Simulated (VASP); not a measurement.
# WS2 (R3m) in VASP: further runs

The runs below take WS2 through relaxation of shape and atoms at fixed volume, with PBEsol+D3(BJ).

Everything below comes from runs of VASP 6.6.1. Logs are shortened: lines on timing, memory, paths and dates and some standing lists are left out, and cuts for length are marked.

**1. The cell of the first run**

The structure is trigonal, space group R3m (No. 160). Conventional cell: a = 3.029 Å, b = 3.029 Å, c = 16.369 Å, α = 90.00°, β = 90.00°, γ = 120.00°. W (site symmetry 3m) has 6 S at 2.34 Å and 6 W at 3.03 Å within 3.1 Å. S (site symmetry 3m) has 3 W at 2.34 Å and 10 S at 2.93 to 3.11 Å within 3.2 Å. Within 3.2 Å of S (site symmetry 3m) lie 3 W at 2.34 Å and 10 S at 2.93 to 3.11 Å.

**2. Relaxation of shape and atoms at fixed volume, PBEsol+D3(BJ) (14.45 Å³/atom)**

INCAR

```
PREC = Accurate
ENCUT = 600
EDIFF = 1E-6
ISMEAR = 0
SIGMA = 0.02
LREAL = F
LASPH = T
NELM = 80
ALGO = Normal
ISIF = 4
LWAVE = F
LCHARG = F
GGA = PS
IVDW = 12
IBRION = 2
NSW = 50
EDIFFG = -0.01
```

KPOINTS

```
Automatic mesh
0
Gamma
  12 12 12
```

POSCAR

```
WS2
1.0
    1.5143535903      0.8743124530      5.4563658238
   -1.5143535903      0.8743124530      5.4563658238
    0.0000000000     -1.7486249060      5.4563658238
W S
1 2
Direct
    0.0005556253      0.0005556253      0.0005556253
    0.2391563475      0.2391563475      0.2391563475
    0.4289880271      0.4289880271      0.4289880271
```

Potentials or basis: VASP PAW PBE potentials, release 64 (W_sv, S).

On the command line:

```bash
cat potpaw_PBE.64/W_sv/POTCAR potpaw_PBE.64/S/POTCAR > POTCAR
mpirun -np 1 vasp_std > vasp.out
```

OUTCAR:

```text
PREC = Accurate
   ENCUT = 600
   EDIFF = 1E-6
   ISMEAR = 0
   LREAL = F
   LASPH = T
   NELM = 80
   ISIF = 4
   GGA = PS
   IVDW = 12
   IBRION = 2
   NSW = 50
   EDIFFG = -0.01
 IVDW          = 12

 ion  position               nearest neighbor table
   1  0.001  0.001  0.001-   2 2.34   2 2.34   2 2.34   3 2.34   3 2.34   3 2.34
   2  0.239  0.239  0.239-   1 2.34   1 2.34   1 2.34
   3  0.429  0.429  0.429-   1 2.34   1 2.34   1 2.34

  LATTYP: Found a trigonal (rhomboedric) cell.
 ALAT       =     5.7297135238
 COS(alpha) =     0.8602928087

  Lattice vectors:

 A1 = (   1.5143535903,   0.8743124530,   5.4563658238)
 A2 = (  -1.5143535903,   0.8743124530,   5.4563658238)
 A3 = (   0.0000000000,  -1.7486249060,   5.4563658238)

Analysis of symmetry for initial positions (statically):
=====================================================================
 Subroutine PRICEL returns:
 Original cell was already a primitive cell.

 Routine SETGRP: Setting up the symmetry group for a
 trigonal (rhombohedral) supercell.

 Subroutine GETGRP returns: Found  6 space group operations
 (whereof  6 operations were pure point group operations)
 out of a pool of 12 trial point group operations.

The static configuration has the point symmetry C_3v.

Analysis of symmetry for dynamics (positions and initial velocities):
=====================================================================
 Subroutine PRICEL returns:
 Original cell was already a primitive cell.

 Routine SETGRP: Setting up the symmetry group for a
 trigonal (rhombohedral) supercell.

 Subroutine GETGRP returns: Found  6 space group operations
 (whereof  6 operations were pure point group operations)
 out of a pool of 12 trial point group operations.

The dynamic configuration has the point symmetry C_3v.

 Subroutine INISYM returns: Found  6 space group operations
 (whereof  6 operations are pure point group operations),
 and found     1 'primitive' translations

----------------------------------------------------------------------------------------

                                     Primitive cell

  volume of cell :      43.3460

  direct lattice vectors                    reciprocal lattice vectors
     1.514353590  0.874312453  5.456365824     0.330173880  0.190625978  0.061090723
    -1.514353590  0.874312453  5.456365824    -0.330173880  0.190625978  0.061090723
     0.000000000 -1.748624906  5.456365824     0.000000000 -0.381251957  0.061090723

  length of vectors
     5.729713524  5.729713524  5.729713524     0.386115437  0.386115437  0.386115437

  position of ions in fractional coordinates (direct lattice)
     0.000555625  0.000555625  0.000555625
     0.239156347  0.239156347  0.239156347
     0.428988027  0.428988027  0.428988027

  ion indices of the primitive-cell ions
   primitive index   ion index
                 1           1
                 2           2
                 3           3

----------------------------------------------------------------------------------------

 KPOINTS: Automatic mesh

Automatic generation of k-mesh.
 Grid dimensions read from file:
 generate k-points for:   12   12   12

 Generating k-lattice:

  Cartesian coordinates                     Fractional coordinates (reciprocal lattice)
     0.027514490  0.015885498  0.005090894     0.083333333 -0.000000000  0.000000000
    -0.027514490  0.015885498  0.005090894    -0.000000000  0.083333333  0.000000000
     0.000000000 -0.031770996  0.005090894     0.000000000  0.000000000  0.083333333

  Length of vectors
     0.032176286  0.032176286  0.032176286

  Shift w.r.t. Gamma in fractional coordinates (k-lattice)
     0.000000000  0.000000000  0.000000000

 Subroutine IBZKPT returns following result:
 ===========================================

 Found    189 irreducible k-points:

 Following reciprocal coordinates:
            Coordinates               Weight
  0.000000  0.000000  0.000000      1.000000
  0.083333 -0.000000 -0.000000      6.000000
  0.166667 -0.000000 -0.000000      6.000000
  0.250000 -0.000000  0.000000      6.000000
  0.333333 -0.000000  0.000000      6.000000
  0.416667  0.000000  0.000000      6.000000
[... 16 lines left out ...]
  0.500000  0.166667  0.000000     12.000000
 -0.416667  0.166667 -0.000000     12.000000
 [... further k-points ...]
   k-points           NKPTS =    189   k-points in BZ     NKDIM =    189   number of bands    NBANDS=     17
   number of dos      NEDOS =    301   number of ions     NIONS =      3
   total plane-waves  NPLWV = 110592
   dimension x,y,z NGX =    48 NGY =   48 NGZ =   48
   dimension x,y,z NGXF=    96 NGYF=   96 NGZF=   96
   ions per type =               1   2
   NGX,Y,Z   is equivalent  to a cutoff of  13.93, 13.93, 13.93 a.u.
   NGXF,Y,Z  is equivalent  to a cutoff of  27.85, 27.85, 27.85 a.u.
 SYSTEM =  unknown system
   PREC   = accura    normal or accurate (medium, high low for compatibility)
   ISTART =      0    job   : 0-new  1-cont  2-samecut
   ICHARG =      2    charge: 1-file 2-atom 10-const
   ISPIN  =      1    spin polarized calculation?
   LNONCOLLINEAR =      F non collinear calculations
   LSORBIT =      F    spin-orbit coupling
   LASPH  =      T    aspherical Exc in radial PAW
   ENCUT  =  600.0 eV  44.10 Ry    6.64 a.u.  11.44 11.44 11.44*2*pi/ulx,y,z
   NELM   =     80;   NELMIN=  2; NELMDL= -5     # of ELM steps
   EDIFF  = 0.1E-05   stopping-criterion for ELM
   LREAL  =      F    real-space projection
   EDIFFG = -.1E-01   stopping-criterion for IOM
   NSW    =     50    number of steps for IOM
   IBRION =      2    ionic relax: 0-MD 1-quasi-New 2-CG
   NFREE  =      1    steps in history (QN), initial steepest desc. (CG)
   ISIF   =      4    stress and relaxation
   ISYM   =      2    0-nonsym 1-usesym 2-fastsym
   POTIM  = 0.5000    time-step for ionic-motion
   TEBEG  =    0.0;   TEEND  =   0.0 temperature during run
   PSTRESS=    0.0 pullay stress
   NELECT =      26.0000    total number of electrons
   NUPDOWN=      -1.0000    fix difference up-down
   EMIN   =  10.00;   EMAX   =-10.00  energy-range for DOS
   EFERMI =   0.00;   METHOD = LEGACY
   ISMEAR =     0;   SIGMA  =   0.02  broadening in eV -4-tet -1-fermi 0-gaus
   EFERMI_NEDOS =   21; number of points for ismear=-14 and -15
   IALGO  =     38    algorithm
   IMIX   =      4    mixing-type and parameters
     AMIX     =   0.40;   BMIX     =  1.00
     AMIX_MAG =   1.60;   BMIX_MAG =  1.00
  volume/ion in A,a.u.               =      14.45        97.50
  Fermi-wavevector in a.u.,A,eV,Ry     =   1.380648  2.609047 25.935284  1.906190
  Thomas-Fermi vector in A             =   2.505506
   LORBIT       =      0    0 simple, 1 ext, 2 COOP (PROOUT), +10 PAW based schemes
   GGA     = PS    functional components
   LHFCALC =     F    Hartree Fock is set to
   AEXX    =    0.0000 exact exchange contribution
   IVDW    =    12    specifies the selected vdW correction
   LEPSILON=     F    determine dielectric tensor
   LRPA    =     F    only Hartree local field effects (RPA)
 conjugate gradient relaxation of ions
 non-spin polarized calculation
 Gauss-broadening in eV      SIGMA  =   0.02
  energy-cutoff  :      600.00
  volume of cell :       43.35
 maximum number of plane-waves:      1468
 NGX is ok and might be reduce to    48
   NGX = 23   NGY = 23   NGZ = 23

--------------------------------------- Ionic step        1  -------------------------------------------

 number of electron      26.0000000 magnetization

 Free energy of the ion-electron system (eV)
  ---------------------------------------------------
  ext. energy  EPLUGINS =         0.00000000
  ---------------------------------------------------
  free energy    TOTEN  =       -24.78812472 eV

  energy without entropy =      -24.78812472  energy(sigma->0) =      -24.78812472

------------------------ aborting loop because EDIFF is reached ----------------------------------------

 Edisp (eV)   -1.43237

 E8    (eV) :    -0.9305

  FORCE on cell =-STRESS in cart. coord.  units (eV):
  Direction    XX          YY          ZZ          XY          YZ          ZX
  --------------------------------------------------------------------------------------
  -------------------------------------------------------------------------------------
  Total       4.90360     4.90360     5.30747     0.00000    -0.00000    -0.00000
  in kB     181.24940   181.24940   196.17744     0.00000    -0.00000    -0.00000
  external pressure =      186.23 kB  Pullay stress =        0.00 kB

 VOLUME and BASIS-vectors are now :
 -----------------------------------------------------------------------------
  energy-cutoff  :      600.00
  volume of cell :       43.35
      direct lattice vectors                 reciprocal lattice vectors
     1.514353590  0.874312453  5.456365824     0.330173880  0.190625978  0.061090723
    -1.514353590  0.874312453  5.456365824    -0.330173880  0.190625978  0.061090723
     0.000000000 -1.748624906  5.456365824     0.000000000 -0.381251957  0.061090723
[... 247 lines left out ...]
 POSITION                                       TOTAL-FORCE (eV/Angst)
 -----------------------------------------------------------------------------------
      0.00000      0.00000      0.00954         0.000000      0.000000     -0.064953
      0.00000      0.00000      3.86762         0.000000      0.000000      0.036585
      0.00000      0.00000      7.01513         0.000000     -0.000000      0.028368
 -----------------------------------------------------------------------------------
    total drift:                               -0.000000     -0.000000     -0.000573

  FREE ENERGIE OF THE ION-ELECTRON SYSTEM (eV)
  ---------------------------------------------------
  free  energy   TOTEN  =       -26.2373617192 eV

  energy  without entropy=      -26.2373617192  energy(sigma->0) =      -26.23736172

--------------------------------------- Ionic step        8  -------------------------------------------

 number of electron      26.0000000 magnetization

 Free energy of the ion-electron system (eV)
  ---------------------------------------------------
  ext. energy  EPLUGINS =         0.00000000
  ---------------------------------------------------
  free energy    TOTEN  =       -24.80441685 eV

  energy without entropy =      -24.80441685  energy(sigma->0) =      -24.80441685

 E-fermi :  10.9603     XC(G=0): -12.3837

 val. band max:       10.8801639526   @ k =   0.5000   0.5000   0.5000
 cond. band min:      11.0662714735   @ k =  -0.1667   0.1667   0.0000
 fundamental gap:      0.1861075209
 Fermi energy:        10.9603195248

 k-point     1 :       0.0000    0.0000    0.0000
  band No.  band energies     occupation
      1     -64.1311      2.00000
      2     -28.5353      2.00000
      3     -28.1933      2.00000
      4     -28.1933      2.00000
      5      -6.5547      2.00000
      6      -3.3794      2.00000
[... 9 lines left out ...]
     16      13.2170      0.00000
     17      13.2170      0.00000
[... 441 lines left out ...]
 k-point    24 :      -0.4167    0.1667   -0.0000
  band No.  band energies     occupation
      1     -64.0956      2.00000
      2     -28.7019      2.00000
      3     -28.4210      2.00000
      4     -28.4106      2.00000
      5      -3.3253      2.00000
      6      -2.9716      2.00000
[... 9 lines left out ...]
     16      13.4878      0.00000
     17      15.0416      0.00000

 [... further k-points ...]

------------------------ aborting loop because EDIFF is reached ----------------------------------------

 Edisp (eV)   -1.43300

 E8    (eV) :    -0.9311

  FORCE on cell =-STRESS in cart. coord.  units (eV):
  Direction    XX          YY          ZZ          XY          YZ          ZX
  --------------------------------------------------------------------------------------
  -------------------------------------------------------------------------------------
  Total       4.04863     4.04863     4.06330     0.00000     0.00000     0.00000
  in kB     149.64759   149.64759   150.19007     0.00000     0.00000     0.00000
  external pressure =      149.83 kB  Pullay stress =        0.00 kB

 VOLUME and BASIS-vectors are now :
 -----------------------------------------------------------------------------
  energy-cutoff  :      600.00
  volume of cell :       43.35
      direct lattice vectors                 reciprocal lattice vectors
     1.517968425  0.876399479  5.430409584     0.329387616  0.190172028  0.061382724
    -1.517968425  0.876399479  5.430409584    -0.329387616  0.190172028  0.061382724
     0.000000000 -1.752798958  5.430409584     0.000000000 -0.380344057  0.061382724

 POSITION                                       TOTAL-FORCE (eV/Angst)
 -----------------------------------------------------------------------------------
      0.00000      0.00000      0.00837         0.000000     -0.000000      0.000296
      0.00000      0.00000      3.86900         0.000000      0.000000     -0.000646
      0.00000      0.00000      7.01657         0.000000     -0.000000      0.000351
 -----------------------------------------------------------------------------------
    total drift:                                0.000000     -0.000000      0.000291

  FREE ENERGIE OF THE ION-ELECTRON SYSTEM (eV)
  ---------------------------------------------------
  free  energy   TOTEN  =       -26.2374212623 eV

  energy  without entropy=      -26.2374212623  energy(sigma->0) =      -26.23742126

 reached required accuracy - stopping structural energy minimisation
```

Wall time 31 min (1 thread of Intel Xeon 8259CL, shared host); peak memory 0.47 GiB.

Results:

| Property | Result |
| --- | --- |
| Free energy | -26.2374 eV |
| Energy gained by relaxing | 5.6 meV/atom |
| Ionic steps | 8 |
| Pressure after relaxing | 15.0 GPa |
| Band gap on the k mesh | 0.19 eV (least direct gap 1.55 eV) |
| Dispersion energy per atom | -0.478 eV |

The path:
| step | energy change (eV) | largest force (eV/Å) | pressure (GPa) | volume (Å³) |
| --- | --- | --- | --- | --- |
| 1 | 0.0000 | 0.6550 | 18.62 | 43.35 |
| 2 | -0.0109 | 0.2658 | 14.10 | 43.35 |
| 3 | -0.0143 | 0.0532 | 15.56 | 43.35 |
| 4 | -0.0168 | 0.0257 | 15.13 | 43.35 |
| 5 | -0.0169 | 0.0390 | 15.02 | 43.35 |
| 6 | -0.0169 | 0.0403 | 14.99 | 43.35 |
| 7 | -0.0169 | 0.0650 | 14.96 | 43.35 |
| 8 | -0.0169 | 0.0006 | 14.98 | 43.35 |

Final structure:
```
W S
1.0
     1.51797    0.87640    5.43041
    -1.51797    0.87640    5.43041
     0.00000   -1.75280    5.43041
W S
1 2
Direct
  0.00051 0.00051 0.00051
  0.23749 0.23749 0.23749
  0.43070 0.43070 0.43070
```

Caveat: the PAW data sets were made with another functional, which shifts forces and pressure a little; spin-orbit coupling is left out, which moves the levels of the heavy elements. A k mesh can miss the band edges.

**3. Relaxation of shape and atoms at fixed volume, PBEsol+D3(BJ) (14.94 Å³/atom)**

This run uses another cell than the first one, of 14.94 Å³/atom.

INCAR

```
  PREC = Accurate
  ENCUT = 600
  EDIFF = 1E-6
  ISMEAR = 0
  SIGMA = 0.02
  LREAL = F
  LASPH = T
  NELM = 60
  ALGO = Normal
  ISIF = 4
  LWAVE = F
  LCHARG = F
  GGA = PS
  IVDW = 12
  IBRION = 2
  NSW = 50
  EDIFFG = -0.01
```

KPOINTS is that of step 2.

POSCAR

```
WS2
1.0
    1.5259334131      0.8809980668      5.5570668047
   -1.5259334131      0.8809980668      5.5570668047
    0.0000000000     -1.7619961336      5.5570668047
W S
1 2
Direct
    0.0005899127      0.0005899127      0.0005899127
    0.2408557640      0.2408557640      0.2408557640
    0.4272543232      0.4272543232      0.4272543232
```

Potentials or basis: VASP PAW PBE potentials, release 64 (W_sv, S).

On the command line:

```bash
cat potpaw_PBE.64/W_sv/POTCAR potpaw_PBE.64/S/POTCAR > POTCAR
mpirun -np 1 vasp_std > vasp.out
```

OUTCAR:

```text
PREC = Accurate
   ENCUT = 600
   EDIFF = 1E-6
   ISMEAR = 0
   LREAL = F
   LASPH = T
   NELM = 60
   ISIF = 4
   GGA = PS
   IVDW = 12
   IBRION = 2
   NSW = 50
   EDIFFG = -0.01
 IVDW          = 12

 ion  position               nearest neighbor table
   1  0.001  0.001  0.001-   2 2.35   2 2.35   2 2.35   3 2.35   3 2.35   3 2.35
   2  0.241  0.241  0.241-   1 2.35   1 2.35   1 2.35
   3  0.427  0.427  0.427-   1 2.35   1 2.35   1 2.35

  LATTYP: Found a trigonal (rhomboedric) cell.
 ALAT       =     5.8297188480
 COS(alpha) =     0.8629730660

  Lattice vectors:

 A1 = (   1.5259334131,   0.8809980668,   5.5570668047)
 A2 = (  -1.5259334131,   0.8809980668,   5.5570668047)
 A3 = (   0.0000000000,  -1.7619961336,   5.5570668047)

[... 178 lines left out ...]

------------------------ aborting loop because EDIFF is reached ----------------------------------------

 Edisp (eV)   -1.38356

 E8    (eV) :    -0.8986
[... 278 lines left out ...]
--------------------------------------- Ionic step        8  -------------------------------------------

 number of electron      26.0000000 magnetization

 Free energy of the ion-electron system (eV)
  ---------------------------------------------------
  ext. energy  EPLUGINS =         0.00000000
  ---------------------------------------------------
  free energy    TOTEN  =       -24.96693163 eV

  energy without entropy =      -24.96693163  energy(sigma->0) =      -24.96693163

 E-fermi :  10.4752     XC(G=0): -12.1876

 val. band max:       10.2588051022   @ k =   0.5000   0.5000   0.5000
 cond. band min:      10.5936538402   @ k =  -0.1667   0.1667   0.0000
 fundamental gap:      0.3348487380
 Fermi energy:        10.4752203871

 k-point     1 :       0.0000    0.0000    0.0000
  band No.  band energies     occupation
      1     -64.6808      2.00000
      2     -29.0533      2.00000
      3     -28.7498      2.00000
      4     -28.7498      2.00000
      5      -6.7932      2.00000
      6      -3.8690      2.00000
[... 457 lines left out ...]
      4     -28.9485      2.00000
      5      -3.7318      2.00000
      6      -3.4072      2.00000
[... 9 lines left out ...]
     16      12.8913      0.00000
     17      14.4123      0.00000

 [... further k-points ...]

------------------------ aborting loop because EDIFF is reached ----------------------------------------

 Edisp (eV)   -1.38440

 E8    (eV) :    -0.8993
[... 26 lines left out ...]
  FREE ENERGIE OF THE ION-ELECTRON SYSTEM (eV)
  ---------------------------------------------------
  free  energy   TOTEN  =       -26.3513354404 eV

  energy  without entropy=      -26.3513354404  energy(sigma->0) =      -26.35133544

 reached required accuracy - stopping structural energy minimisation
```

OSZICAR:

```text
N       E                     dE             d eps       ncg     rms          rms(c)
DAV:   1     0.209670583828E+03    0.20967E+03   -0.14703E+04  6426   0.173E+03
DAV:   2    -0.160528540948E+02   -0.22572E+03   -0.22186E+03  7829   0.415E+02
DAV:   3    -0.259262491079E+02   -0.98734E+01   -0.97422E+01  8198   0.778E+01
[... 56 lines left out ...]
DAV:   4    -0.249668848390E+02    0.82533E-06   -0.40768E-06  7069   0.147E-02
   7 F= -.26351295E+02 E0= -.26351295E+02  d E =0.257365E-04
       N       E                     dE             d eps       ncg     rms          rms(c)
DAV:   1    -0.249668862160E+02   -0.55168E-06   -0.35904E-03  7227   0.992E-01    0.297E-02
DAV:   2    -0.249669322884E+02   -0.46072E-04   -0.53767E-04  6470   0.196E-01    0.109E-02
DAV:   3    -0.249669316251E+02    0.66334E-06   -0.90350E-06  8802   0.300E-02
   8 F= -.26351335E+02 E0= -.26351335E+02  d E =-.148400E-04
```

It took 31 min on 1 thread of Intel Xeon 8259CL, shared host; peak memory 0.47 GiB.

Results:

- Free energy: -26.3513 eV
- Energy gained by relaxing: 5.6 meV/atom
- Ionic steps: 8
- Pressure after relaxing: 9.8 GPa
- Band gap on the k mesh: 0.33 eV (least direct gap 1.71 eV)
- Dispersion energy per atom: -0.461 eV

The path:
| step | energy change (eV) | largest force (eV/Å) | pressure (GPa) | volume (Å³) |
| --- | --- | --- | --- | --- |
| 1 | 0.0000 | 0.6223 | 13.50 | 44.82 |
| 2 | -0.0114 | 0.2012 | 9.40 | 44.82 |
| 3 | -0.0136 | 0.0471 | 10.54 | 44.82 |
| 4 | -0.0167 | 0.0227 | 10.04 | 44.82 |
| 5 | -0.0169 | 0.0312 | 9.87 | 44.82 |
| 6 | -0.0169 | 0.0327 | 9.85 | 44.82 |
| 7 | -0.0169 | 0.0532 | 9.82 | 44.82 |
| 8 | -0.0169 | 0.0007 | 9.84 | 44.82 |

Final structure:
```
W S
1.0
     1.53104    0.88394    5.52008
    -1.53104    0.88394    5.52008
     0.00000   -1.76789    5.52008
W S
1 2
Direct
  0.00056 0.00056 0.00056
  0.23912 0.23912 0.23912
  0.42902 0.42902 0.42902
```

Caveat: the PAW data sets were made with another functional, which shifts forces and pressure a little; spin-orbit coupling is left out, which moves the levels of the heavy elements.
